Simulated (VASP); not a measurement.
# BiSe4 (Im-3m) in VASP: relaxation of cell and atoms with PBE

Aim: the relaxation of cell and atoms of BiSe4 with PBE.

Program: VASP 6.6.1. These are calculated values, not measurements. Logs are shortened: lines on timing, memory, paths and dates and some standing lists are left out, and cuts for length are marked.

## (1) The cell of the first run

The structure is cubic, space group Im-3m (No. 229). The conventional cell has a = 6.623 Å, b = 6.623 Å, c = 6.623 Å, α = 90.00°, β = 90.00°, γ = 90.00°. Within 3.8 Å of Bi (site symmetry m-3m) lie 8 Se at 2.87 Å. Se (site symmetry -3m) has 2 Bi at 2.87 Å and 6 Se at 3.31 Å within 3.8 Å.

The cell was generated, and may not be a known phase.

## (2) Relaxation of cell and atoms, PBE

The input, INCAR:

```
SYSTEM = BiSe4
PREC = Accurate
ENCUT = 500
EDIFF = 1E-7
ISMEAR = 0
SIGMA = 0.2
LREAL = .FALSE.
LASPH = .TRUE.
NELM = 120
ALGO = Normal
ISIF = 3
LWAVE = .FALSE.
LCHARG = .FALSE.
GGA = PE
IBRION = 2
NSW = 36
EDIFFG = -0.08
GGA_COMPAT = .FALSE.
NELMIN = 4
```

The input, KPOINTS:

```
regular mesh
0
G
  4 4 4
  0 0 0
```

The input, POSCAR:

```
BiSe4
1.0
   -3.3114857000      3.3114857000      3.3114857000
    3.3114857000     -3.3114857000      3.3114857000
    3.3114857000      3.3114857000     -3.3114857000
Bi Se
1 4
Direct
    0.0000000000      0.0000000000      0.0000000000
    0.0000000000      0.0000000000      0.5000000000
    0.5000000000      0.0000000000      0.0000000000
    0.0000000000      0.5000000000      0.0000000000
    0.5000000000      0.5000000000      0.5000000000
```

Potentials or basis: VASP PAW PBE potentials, release 64 (Bi_d, Se).

The run is started by

```sh
$ cat potpaw_PBE.64/Bi_d/POTCAR potpaw_PBE.64/Se/POTCAR > POTCAR
$ mpirun -np 1 vasp_std > vasp.out
```

OUTCAR:

```text
SYSTEM = BiSe4
   PREC = Accurate
   ENCUT = 500
   EDIFF = 1E-7
   ISMEAR = 0
   LREAL = .FALSE.
   LASPH = .TRUE.
   NELM = 120
   ISIF = 3
   GGA = PE
   IBRION = 2
   NSW = 36
   EDIFFG = -0.08
   NELMIN = 4

 ion  position               nearest neighbor table
   1  0.000  0.000  0.000-   2 2.87   3 2.87   4 2.87   5 2.87   2 2.87   4 2.87   3 2.87   5 2.87

   2  0.000  0.000  0.500-   1 2.87   1 2.87
   3  0.500  0.000  0.000-   1 2.87   1 2.87
   4  0.000  0.500  0.000-   1 2.87   1 2.87
   5  0.500  0.500  0.500-   1 2.87   1 2.87

  LATTYP: Found a body centered cubic cell.
 ALAT       =     6.6229714000

  Lattice vectors:

 A1 = (  -3.3114857000,   3.3114857000,   3.3114857000)
 A2 = (   3.3114857000,  -3.3114857000,   3.3114857000)
 A3 = (   3.3114857000,   3.3114857000,  -3.3114857000)

Analysis of symmetry for initial positions (statically):
=====================================================================
 Subroutine PRICEL returns:
 Original cell was already a primitive cell.

 Routine SETGRP: Setting up the symmetry group for a
 body centered cubic supercell.

 Subroutine GETGRP returns: Found 48 space group operations
 (whereof 48 operations were pure point group operations)
 out of a pool of 48 trial point group operations.

The static configuration has the point symmetry O_h .

Analysis of symmetry for dynamics (positions and initial velocities):
=====================================================================
 Subroutine PRICEL returns:
 Original cell was already a primitive cell.

 Routine SETGRP: Setting up the symmetry group for a
 body centered cubic supercell.

 Subroutine GETGRP returns: Found 48 space group operations
 (whereof 48 operations were pure point group operations)
 out of a pool of 48 trial point group operations.

The dynamic configuration has the point symmetry O_h .

 Subroutine INISYM returns: Found 48 space group operations
 (whereof 48 operations are pure point group operations),
 and found     1 'primitive' translations

----------------------------------------------------------------------------------------

                                     Primitive cell

  volume of cell :     145.2542

  direct lattice vectors                    reciprocal lattice vectors
    -3.311485700  3.311485700  3.311485700     0.000000000  0.150989630  0.150989630
     3.311485700 -3.311485700  3.311485700     0.150989630  0.000000000  0.150989630
     3.311485700  3.311485700 -3.311485700     0.150989630  0.150989630  0.000000000

  length of vectors
     5.735661481  5.735661481  5.735661481     0.213531582  0.213531582  0.213531582

  position of ions in fractional coordinates (direct lattice)
     0.000000000  0.000000000  0.000000000
     0.000000000  0.000000000  0.500000000
     0.500000000  0.000000000  0.000000000
     0.000000000  0.500000000  0.000000000
     0.500000000  0.500000000  0.500000000

  ion indices of the primitive-cell ions
   primitive index   ion index
                 1           1
                 2           2
                 3           3
                 4           4
                 5           5

----------------------------------------------------------------------------------------

 KPOINTS: regular mesh

Automatic generation of k-mesh.
 Grid dimensions read from file:
 generate k-points for:    4    4    4

 Generating k-lattice:

  Cartesian coordinates                     Fractional coordinates (reciprocal lattice)
     0.000000000  0.037747407  0.037747407     0.250000000  0.000000000  0.000000000
     0.037747407  0.000000000  0.037747407     0.000000000  0.250000000  0.000000000
     0.037747407  0.037747407  0.000000000     0.000000000  0.000000000  0.250000000

  Length of vectors
     0.053382896  0.053382896  0.053382896

  Shift w.r.t. Gamma in fractional coordinates (k-lattice)
     0.000000000  0.000000000  0.000000000

 Subroutine IBZKPT returns following result:
 ===========================================

 Found      8 irreducible k-points:

 Following reciprocal coordinates:
            Coordinates               Weight
  0.000000  0.000000  0.000000      1.000000
  0.250000  0.000000  0.000000     12.000000
  0.500000  0.000000  0.000000      6.000000
  0.250000  0.250000  0.000000     24.000000
  0.250000  0.250000  0.250000      2.000000
 -0.250000  0.250000  0.250000      6.000000
  0.500000  0.500000  0.250000     12.000000
  0.500000  0.500000  0.500000      1.000000
   k-points           NKPTS =      8   k-points in BZ     NKDIM =      8   number of bands    NBANDS=     23
   number of dos      NEDOS =    301   number of ions     NIONS =      5
   total plane-waves  NPLWV =  74088
   dimension x,y,z NGX =    42 NGY =   42 NGZ =   42
   dimension x,y,z NGXF=    84 NGYF=   84 NGZF=   84
   ions per type =               1   4
   NGX,Y,Z   is equivalent  to a cutoff of  12.17, 12.17, 12.17 a.u.
   NGXF,Y,Z  is equivalent  to a cutoff of  24.35, 24.35, 24.35 a.u.
 SYSTEM =  BiSe4
   PREC   = accura    normal or accurate (medium, high low for compatibility)
   ISTART =      0    job   : 0-new  1-cont  2-samecut
   ICHARG =      2    charge: 1-file 2-atom 10-const
   ISPIN  =      1    spin polarized calculation?
   LNONCOLLINEAR =      F non collinear calculations
   LSORBIT =      F    spin-orbit coupling
   LASPH  =      T    aspherical Exc in radial PAW
   ENCUT  =  500.0 eV  36.75 Ry    6.06 a.u.  10.46 10.46 10.46*2*pi/ulx,y,z
   NELM   =    120;   NELMIN=  4; NELMDL= -5     # of ELM steps
   EDIFF  = 0.1E-06   stopping-criterion for ELM
   LREAL  =      F    real-space projection
   EDIFFG = -.8E-01   stopping-criterion for IOM
   NSW    =     36    number of steps for IOM
   IBRION =      2    ionic relax: 0-MD 1-quasi-New 2-CG
   NFREE  =      1    steps in history (QN), initial steepest desc. (CG)
   ISIF   =      3    stress and relaxation
   ISYM   =      2    0-nonsym 1-usesym 2-fastsym
   POTIM  = 0.5000    time-step for ionic-motion
   TEBEG  =    0.0;   TEEND  =   0.0 temperature during run
   PSTRESS=    0.0 pullay stress
   NELECT =      39.0000    total number of electrons
   NUPDOWN=      -1.0000    fix difference up-down
   EMIN   =  10.00;   EMAX   =-10.00  energy-range for DOS
   EFERMI =   0.00;   METHOD = LEGACY
   ISMEAR =     0;   SIGMA  =   0.20  broadening in eV -4-tet -1-fermi 0-gaus
   EFERMI_NEDOS =   21; number of points for ismear=-14 and -15
   IALGO  =     38    algorithm
   IMIX   =      4    mixing-type and parameters
     AMIX     =   0.40;   BMIX     =  1.00
     AMIX_MAG =   1.60;   BMIX_MAG =  1.00
  volume/ion in A,a.u.               =      29.05       196.04
  Fermi-wavevector in a.u.,A,eV,Ry     =   1.056137  1.995809 15.176276  1.115425
  Thomas-Fermi vector in A             =   2.191361
   LORBIT       =      0    0 simple, 1 ext, 2 COOP (PROOUT), +10 PAW based schemes
   GGA     = PE    functional components
   LHFCALC =     F    Hartree Fock is set to
   AEXX    =    0.0000 exact exchange contribution
   IVDW    =     0    specifies the selected vdW correction
   LEPSILON=     F    determine dielectric tensor
   LRPA    =     F    only Hartree local field effects (RPA)
 conjugate gradient relaxation of ions
 non-spin polarized calculation
 Gauss-broadening in eV      SIGMA  =   0.20
  energy-cutoff  :      500.00
  volume of cell :      145.25
 maximum number of plane-waves:      3705
 NGX is ok and might be reduce to    42

--------------------------------------- Ionic step        1  -------------------------------------------

 number of electron      38.9999995 magnetization

 Free energy of the ion-electron system (eV)
  ---------------------------------------------------
  ext. energy  EPLUGINS =         0.00000000
  ---------------------------------------------------
  free energy    TOTEN  =       -15.40559128 eV

  energy without entropy =      -15.26428240  energy(sigma->0) =      -15.33493684

------------------------ aborting loop because EDIFF is reached ----------------------------------------

  FORCE on cell =-STRESS in cart. coord.  units (eV):
  Direction    XX          YY          ZZ          XY          YZ          ZX
  --------------------------------------------------------------------------------------
  -------------------------------------------------------------------------------------
  Total        1.8860232      1.8860232      1.8860232      0.0000000     -0.0000000      0.0000000
  in kB       20.8031436     20.8031436     20.8031436      0.0000000     -0.0000000      0.0000000
  external PRESSURE =      20.8031436 kB  Pullay stress =       0.0000000 kB

 VOLUME and BASIS-vectors are now :
 -----------------------------------------------------------------------------
  energy-cutoff  :      500.00
  volume of cell :      145.25
      direct lattice vectors                 reciprocal lattice vectors
    -3.311485700  3.311485700  3.311485700     0.000000000  0.150989630  0.150989630
     3.311485700 -3.311485700  3.311485700     0.150989630  0.000000000  0.150989630
     3.311485700  3.311485700 -3.311485700     0.150989630  0.150989630  0.000000000
[... 40 lines left out ...]
 POSITION                                       TOTAL-FORCE (eV/Angst)
 -----------------------------------------------------------------------------------
      6.74349      0.00000      0.00000         0.000000     -0.000000     -0.000000
      1.68587      1.68587      5.05762         0.000000      0.000000      0.000000
      1.68587      5.05762     -1.68587         0.000000     -0.000000      0.000000
      1.68587     -1.68587      1.68587        -0.000000      0.000000      0.000000
      1.68587      1.68587      1.68587        -0.000000      0.000000     -0.000000
 -----------------------------------------------------------------------------------
    total drift:                                0.000000     -0.000000      0.000000

  FREE ENERGIE OF THE ION-ELECTRON SYSTEM (eV)
  ---------------------------------------------------
  free  energy   TOTEN  =       -15.4428400917 eV

  energy  without entropy=      -15.2959949121  energy(sigma->0) =      -15.36941750

--------------------------------------- Ionic step        3  -------------------------------------------

 number of electron      39.0000006 magnetization

 Free energy of the ion-electron system (eV)
  ---------------------------------------------------
  ext. energy  EPLUGINS =         0.00000000
  ---------------------------------------------------
  free energy    TOTEN  =       -15.44536731 eV

  energy without entropy =      -15.29968678  energy(sigma->0) =      -15.37252705

 E-fermi :   2.6178     XC(G=0):  -8.7978

 val. band max:        2.5831293480   @ k =   0.2500   0.2500   0.0000
 cond. band min:       2.6664196691   @ k =   0.0000   0.0000   0.0000
 fundamental gap:      0.0832903212
 Fermi energy:         2.6178005399

 k-point     1 :       0.0000    0.0000    0.0000
  band No.  band energies     occupation
      1     -20.3850      2.00000
      2     -20.3850      2.00000
      3     -20.3850      2.00000
      4     -20.3525      2.00000
      5     -20.3525      2.00000
      6     -11.5768      2.00000
[... 15 lines left out ...]
     22       4.2368      0.00000
     23       6.8497      0.00000
[... 202 lines left out ...]
 POSITION                                       TOTAL-FORCE (eV/Angst)
 -----------------------------------------------------------------------------------
     -0.00000      0.00000      0.00000         0.000000     -0.000000      0.000000
      1.67961      1.67961     -1.67961        -0.000000      0.000000     -0.000000
     -1.67961      1.67961      1.67961         0.000000      0.000000      0.000000
      1.67961     -1.67961      1.67961        -0.000000     -0.000000     -0.000000
      1.67961      1.67961      1.67961         0.000000     -0.000000     -0.000000
 -----------------------------------------------------------------------------------
    total drift:                               -0.000000     -0.000000      0.000000

  FREE ENERGIE OF THE ION-ELECTRON SYSTEM (eV)
  ---------------------------------------------------
  free  energy   TOTEN  =       -15.4453673137 eV

  energy  without entropy=      -15.2996867841  energy(sigma->0) =      -15.37252705

 reached required accuracy - stopping structural energy minimisation
```

Wall time 2 min (1 thread of Intel Xeon 8481C, shared host); peak memory 0.27 GiB.

What came out:

```
Free energy                           : -15.4454 eV
Relaxed volume                        : 30.33 Å³/atom
Relaxed cell                          : a = 5.818 Å, b = 5.818 Å, c = 5.818 Å, α = 109.47°, β = 109.47°, γ = 109.47°
Space group after relaxing (to 0.1 Å) : Im-3m (No. 229)
Energy gained by relaxing             : 8.0 meV/atom
Ionic steps                           : 3
Pressure after relaxing               : 0.0 GPa
Band gap on the k mesh                : zero (an odd number of electrons rules out a gap without spin polarisation)
```

Step by step:
| step | energy change (eV) | largest force (eV/Å) | pressure (GPa) | volume (Å³) |
| --- | --- | --- | --- | --- |
| 1 | 0.0000 | 0.0000 | 2.08 | 145.25 |
| 2 | -0.0372 | 0.0000 | -0.47 | 153.33 |
| 3 | -0.0398 | 0.0000 | 0.00 | 151.63 |

Final structure:
```
Bi Se
1.0
    -3.35921    3.35921    3.35921
     3.35921   -3.35921    3.35921
     3.35921    3.35921   -3.35921
Bi Se
1 4
Direct
  0.00000 0.00000 0.00000
  0.00000 0.00000 0.50000
  0.50000 0.00000 0.00000
  0.00000 0.50000 0.00000
  0.50000 0.50000 0.50000
```

Levels at points of the mesh, in eV from the Fermi level:
| k point | band 16 | band 17 | band 18 | band 19 | band 20 | band 21 | band 22 | band 23 |
| --- | --- | --- | --- | --- | --- | --- | --- | --- |
| (0.00, 0.00, 0.00) | -2.78 | 0.05 | 0.05 | 0.05 | 0.54 | 1.62 | 1.62 | 4.23 |
| (0.50, 0.00, 0.00) | -1.59 | -1.52 | -0.88 | -0.81 | -0.64 | 0.72 | 0.84 | 0.98 |
| (0.50, 0.50, 0.50) | -0.37 | 0.52 | 0.52 | 0.52 | 0.57 | 0.57 | 0.57 | 1.09 |

Caveat: spin-orbit coupling is left out, which moves the levels of the heavy elements; an odd number of electrons without spin polarisation forces a metal; a magnetic or distorted state may lie lower.

The gap in the log of VASP goes by the Fermi energy; the results here count the filled bands.